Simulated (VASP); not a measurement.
# ScPt4 (I4/m) in VASP: single point with PBE

Aim: the single point of ScPt4 with PBE.

Everything below comes from runs of VASP 6.6.1. Logs are shortened: lines on timing, memory, paths and dates and some standing lists are left out, and cuts for length are marked.

### Step 1. The cell of the first run

It takes space group I4/m (No. 87, tetragonal). Conventional cell: a = 6.104 Å, b = 6.104 Å, c = 3.778 Å, α = 90.00°, β = 90.00°, γ = 90.00°. Pt (site symmetry m) has 9 Pt at 2.70 to 2.73 Å and 3 Sc at 2.70 to 2.73 Å within 3.6 Å. Within 3.6 Å of Sc (site symmetry 4/m) lie 12 Pt at 2.70 to 2.73 Å.

### Step 2. Single point, PBE

INCAR

```
PREC     = Accurate       # precision mode
ENCUT    = 500            # plane-wave cutoff, eV
EDIFF    = 1E-6           # SCF threshold, eV
ISMEAR   = 1              # smearing method
SIGMA    = 0.0103         # smearing width, eV
LREAL    = False          # projectors in reciprocal space
LASPH    = True           # aspherical terms in the spheres
NELM     = 120            # most SCF steps
ALGO     = Normal         # electronic algorithm
ISIF     = 2              # what is computed and relaxed
LWAVE    = False          # write WAVECAR
LCHARG   = True           # write CHGCAR
GGA      = PE             # functional
LELF     = True           # ELF
LVHAR    = True         
NBANDS   = 34             # bands
GGA_COMPAT= False
```

KPOINTS

```
regular mesh
0
Gamma
  8 8 8
```

POSCAR

```
ScPt4
1.0
    0.0000000000      0.0000000000      3.7778960000
    3.0521420000     -3.0521420000      1.8889480000
    3.0521420000      3.0521420000     -1.8889480000
Pt Sc
4 1
Direct
    0.4000000000      0.8000000000      0.6000000000
    0.2000000000      0.4000000000      0.8000000000
    0.6000000000      0.2000000000      0.4000000000
    0.8000000000      0.6000000000      0.2000000000
    0.0000000000      0.0000000000      0.0000000000
```

Potentials or basis: VASP PAW PBE potentials, release 64 (Pt, Sc_sv).

Started as:

```
$ cat potpaw_PBE.64/Pt/POTCAR potpaw_PBE.64/Sc_sv/POTCAR > POTCAR
$ mpirun -np 1 vasp_std > vasp.out
```

OUTCAR:

```text
PREC = Accurate
   ENCUT = 500
   EDIFF = 1E-6
   ISMEAR = 1
   LREAL = False
   LASPH = True
   NELM = 120
   ISIF = 2
   GGA = PE

 ion  position               nearest neighbor table
   1  0.400  0.800  0.600-   2 2.70   4 2.70   4 2.70   5 2.70   3 2.70   5 2.70   2 2.70   3 2.70
                             3 2.73   4 2.73   2 2.73   5 2.73
   2  0.200  0.400  0.800-   1 2.70   3 2.70   3 2.70   5 2.70   4 2.70   1 2.70   5 2.70   4 2.70
                             4 2.73   3 2.73   1 2.73   5 2.73
   3  0.600  0.200  0.400-   4 2.70   2 2.70   2 2.70   5 2.70   1 2.70   4 2.70   5 2.70   1 2.70
                             1 2.73   2 2.73   4 2.73   5 2.73
   4  0.800  0.600  0.200-   3 2.70   1 2.70   1 2.70   5 2.70   2 2.70   3 2.70   5 2.70   2 2.70
                             2 2.73   3 2.73   1 2.73   5 2.73
   5  0.000  0.000  0.000-   4 2.70   1 2.70   3 2.70   2 2.70   1 2.70   3 2.70   2 2.70   4 2.70
                             3 2.73   2 2.73   4 2.73   1 2.73

  LATTYP: Found a body centered tetragonal cell.
 ALAT       =     6.1042840000
 C/A-ratio  =     0.6188925679

  Lattice vectors:

 A1 = (   3.0521420000,  -3.0521420000,  -1.8889480000)
 A2 = (  -3.0521420000,   3.0521420000,  -1.8889480000)
 A3 = (   3.0521420000,   3.0521420000,   1.8889480000)

Analysis of symmetry for initial positions (statically):
=====================================================================
 Subroutine PRICEL returns:
 Original cell was already a primitive cell.

 Routine SETGRP: Setting up the symmetry group for a
 body centered tetragonal supercell.

 Subroutine GETGRP returns: Found  8 space group operations
 (whereof  8 operations were pure point group operations)
 out of a pool of 16 trial point group operations.

The static configuration has the point symmetry C_4h.

Analysis of symmetry for dynamics (positions and initial velocities):
=====================================================================
 Subroutine PRICEL returns:
 Original cell was already a primitive cell.

 Routine SETGRP: Setting up the symmetry group for a
 body centered tetragonal supercell.

 Subroutine GETGRP returns: Found  8 space group operations
 (whereof  8 operations were pure point group operations)
 out of a pool of 16 trial point group operations.

The dynamic configuration has the point symmetry C_4h.

 Subroutine INISYM returns: Found  8 space group operations
 (whereof  8 operations are pure point group operations),
 and found     1 'primitive' translations

----------------------------------------------------------------------------------------

[... 102 lines left out ...]
   IBRION =     -1    ionic relax: 0-MD 1-quasi-New 2-CG
   NFREE  =      0    steps in history (QN), initial steepest desc. (CG)
   ISIF   =      2    stress and relaxation
   ISYM   =      2    0-nonsym 1-usesym 2-fastsym
   POTIM  = 0.5000    time-step for ionic-motion
   TEBEG  =    0.0;   TEEND  =   0.0 temperature during run
   PSTRESS=    0.0 pullay stress
   NELECT =      51.0000    total number of electrons
   NUPDOWN=      -1.0000    fix difference up-down
   EMIN   =  10.00;   EMAX   =-10.00  energy-range for DOS
   EFERMI =   0.00;   METHOD = LEGACY
   ISMEAR =     1;   SIGMA  =   0.01  broadening in eV -4-tet -1-fermi 0-gaus
   EFERMI_NEDOS =   21; number of points for ismear=-14 and -15
   IALGO  =     38    algorithm
   IMIX   =      4    mixing-type and parameters
     AMIX     =   0.40;   BMIX     =  1.00
     AMIX_MAG =   1.60;   BMIX_MAG =  1.00
  volume/ion in A,a.u.               =      14.08        95.00
  Fermi-wavevector in a.u.,A,eV,Ry     =   1.470399  2.778650 29.416774  2.162072
  Thomas-Fermi vector in A             =   2.585660
   LORBIT       =      0    0 simple, 1 ext, 2 COOP (PROOUT), +10 PAW based schemes
   GGA     = PE    functional components
   LHFCALC =     F    Hartree Fock is set to
   AEXX    =    0.0000 exact exchange contribution
   IVDW    =     0    specifies the selected vdW correction
   LEPSILON=     F    determine dielectric tensor
   LRPA    =     F    only Hartree local field effects (RPA)
 non-spin polarized calculation
 Methfessel and Paxton  Order N= 1 SIGMA  =   0.01
  energy-cutoff  :      500.00
  volume of cell :       70.39
 maximum number of plane-waves:      1801
   NGX = 13   NGY = 17   NGZ = 17

 number of electron      50.9999999 magnetization

 Free energy of the ion-electron system (eV)
  ---------------------------------------------------
  ext. energy  EPLUGINS =         0.00000000
  ---------------------------------------------------
  free energy    TOTEN  =       -32.90030958 eV

  energy without entropy =      -32.90029620  energy(sigma->0) =      -32.90030512

 E-fermi :  11.6770     XC(G=0): -13.5967

 val. band max:       11.6747970089   @ k =  -0.3750  -0.2500  -0.1250
 cond. band min:      11.6819382583   @ k =   0.1250   0.2500   0.1250
 fundamental gap:      0.0071412494
 Fermi energy:        11.6769509603

 k-point     1 :       0.0000    0.0000    0.0000
  band No.  band energies     occupation
      1     -37.0409      2.00000
      2     -15.8063      2.00000
      3     -15.8063      2.00000
      4     -15.7897      2.00000
      5       1.4257      2.00000
      6       5.5510      2.00000
[... 877 lines left out ...]
     33      17.9773      0.00000
     34      19.1648      0.00000

 [... further k-points ...]

------------------------ aborting loop because EDIFF is reached ----------------------------------------

  FORCE on cell =-STRESS in cart. coord.  units (eV):
  Direction    XX          YY          ZZ          XY          YZ          ZX
  --------------------------------------------------------------------------------------
  -------------------------------------------------------------------------------------
  Total       17.2190589     17.2190589     19.6732108      0.0000004     -0.0000000      0.0000000
  in kB      391.9498754    391.9498754    447.8126563      0.0000088     -0.0000000      0.0000000
  external PRESSURE =     410.5708024 kB  Pullay stress =       0.0000000 kB

 VOLUME and BASIS-vectors are now :
 -----------------------------------------------------------------------------
  energy-cutoff  :      500.00
  volume of cell :       70.39
      direct lattice vectors                 reciprocal lattice vectors
     0.000000000  0.000000000  3.777896000     0.000000000  0.163819377  0.264697599
     3.052142000 -3.052142000  1.888948000     0.163819377 -0.163819377  0.000000000
     3.052142000  3.052142000 -1.888948000     0.163819377  0.163819377  0.000000000

 POSITION                                       TOTAL-FORCE (eV/Angst)
 -----------------------------------------------------------------------------------
      4.27300     -0.61043      1.88895        -0.101494      0.197951     -0.000000
      3.66257      1.22086      0.00000        -0.197951     -0.101494      0.000000
      1.83129      0.61043      1.88895         0.101494     -0.197951      0.000000
      2.44171     -1.22086      3.77790         0.197951      0.101494     -0.000000
      0.00000      0.00000      0.00000         0.000000     -0.000000      0.000000
 -----------------------------------------------------------------------------------
    total drift:                                0.000000      0.000000      0.000000

  FREE ENERGIE OF THE ION-ELECTRON SYSTEM (eV)
  ---------------------------------------------------
  free  energy   TOTEN  =       -32.9003095812 eV

  energy  without entropy=      -32.9002962038  energy(sigma->0) =      -32.90030512
```

OSZICAR:

```text
N       E                     dE             d eps       ncg     rms          rms(c)
DAV:   1     0.484436708602E+03    0.48444E+03   -0.22937E+04  5304   0.152E+03
DAV:   2     0.534158670849E+01   -0.47910E+03   -0.45829E+03  5374   0.430E+02
DAV:   3    -0.331167043150E+02   -0.38458E+02   -0.34846E+02  7296   0.110E+02
DAV:   4    -0.349642390396E+02   -0.18475E+01   -0.18043E+01  7932   0.284E+01
DAV:   5    -0.349760997204E+02   -0.11861E-01   -0.11847E-01  6936   0.189E+00    0.299E+01
DAV:   6    -0.332792405025E+02    0.16969E+01   -0.41713E+00  5662   0.125E+01    0.154E+01
DAV:   7    -0.330356673353E+02    0.24357E+00   -0.14312E+00  7530   0.148E+01    0.519E+00
DAV:   8    -0.329126141932E+02    0.12305E+00   -0.54866E-01  8144   0.732E+00    0.246E+00
DAV:   9    -0.329012635594E+02    0.11351E-01   -0.39460E-02  8142   0.142E+00    0.553E-01
DAV:  10    -0.329003290996E+02    0.93446E-03   -0.34941E-03  7792   0.714E-01    0.140E-01
DAV:  11    -0.329003088448E+02    0.20255E-04   -0.13125E-04  7896   0.131E-01    0.419E-02
DAV:  12    -0.329003124006E+02   -0.35558E-05   -0.29375E-05  8088   0.598E-02    0.178E-02
DAV:  13    -0.329003099678E+02    0.24328E-05   -0.14026E-06  4466   0.132E-02    0.339E-03
DAV:  14    -0.329003095812E+02    0.38661E-06   -0.67103E-07  2882   0.604E-03
   1 F= -.32900310E+02 E0= -.32900305E+02  d E =-.133775E-04
```

Run time: 4.1 min. Hardware: 1 thread of Intel Xeon 8481C, shared host; peak memory 0.28 GiB.

What came out:

```
Free energy            : -32.9003 eV
Pressure               : 41.1 GPa
Largest force          : 0.222 eV/Å
Band gap on the k mesh : zero (an odd number of electrons rules out a gap without spin polarisation)
```

Forces on the atoms (eV/Å):
```
Pt  -0.101  0.198  0.000
Pt  -0.198 -0.101  0.000
Pt   0.101 -0.198  0.000
Pt   0.198  0.101  0.000
Sc   0.000  0.000  0.000
```

Caveat: the stress differs along the axes, from 39 to 45 GPa; spin-orbit coupling is left out, which moves the levels of the heavy elements.
